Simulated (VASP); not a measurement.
Input of a VASP 6.6.1 run:

The input POSCAR:

```
Al
1.0
    2.8600000000      0.0000000000      0.0000000000
   -1.4300000000      2.4768326548      0.0000000000
    0.0000000000      0.0000000000      4.6703800000
Al
2
Direct
    0.3333333333      0.6666666667      0.2500000000
    0.6666666667      0.3333333333      0.7500000000
```

The input INCAR.step1:

```
PREC = Accurate
ENCUT = 550
ISMEAR = -1
SIGMA = 0.1
LREAL = False
LASPH = True
NELM = 120
GGA = PE
ALGO = Normal
EDIFF = 1E-5
LWAVE = True
LCHARG = False
GGA_COMPAT = False
IBRION = 2
ISIF = 3
EDIFFG = -0.005
NELMIN = 4
NSW = 100
```

File INCAR.step2:

```
PREC = Accurate
ENCUT = 550
EDIFF = 1E-7
ISMEAR = -1
SIGMA = 0.1
LREAL = False
LASPH = True
NELM = 120
ALGO = Normal
ISIF = 3
LWAVE = False
LCHARG = False
METAGGA = R2SCAN
LMIXTAU = True
IBRION = 2
NSW = 60
EDIFFG = -0.02
PSTRESS = 400.0
ISTART = 1
GGA_COMPAT = False
NELMIN = 4
```

KPOINTS

```
regular mesh
0
Gamma
  9 9 5
```

Potentials or basis: VASP PAW PBE potentials, release 64 (Al).

Command:

```bash
$ cat potpaw_PBE.64/Al/POTCAR > POTCAR
$ cp INCAR.step1 INCAR
$ mpirun -np 1 vasp_std > vasp.out
$ cp INCAR.step2 INCAR
$ mpirun -np 1 vasp_std > vasp.out
```

What does it give for the relaxed cell?

a = 2.567 Å, b = 2.567 Å, c = 4.323 Å, α = 90.00°, β = 90.00°, γ = 120.00°.

Estimate the relaxed volume.

12.34 Å³/atom.

Predict the band gap on the k mesh.

zero (bands 3 and 4 overlap by 5.43 eV).

Final structure:
```cif
data_structure
_symmetry_space_group_name_H-M 'P 1'
_symmetry_Int_Tables_number 1
_cell_length_a 2.5672
_cell_length_b 2.5672
_cell_length_c 4.3225
_cell_angle_alpha 90.000
_cell_angle_beta 90.000
_cell_angle_gamma 120.000
_cell_volume 24.67
loop_
_atom_site_label
_atom_site_type_symbol
_atom_site_fract_x
_atom_site_fract_y
_atom_site_fract_z
_atom_site_occupancy
Al1 Al 0.33333 0.66667 0.25000 1
Al2 Al 0.66667 0.33333 0.75000 1
```

Caveat: the cell is relaxed towards a set pressure, so the run minimises the enthalpy, not the energy; the volume moved by over 15 % at a fixed basis, so the end points are rough; the PAW data sets were made with another functional, which shifts forces and pressure a little.

Cost: the r2SCAN cell relaxation behind this (2 atoms in its input) took 3.5 min (wall time) on one MPI rank of Intel Xeon 8481C. The host was shared with other jobs.
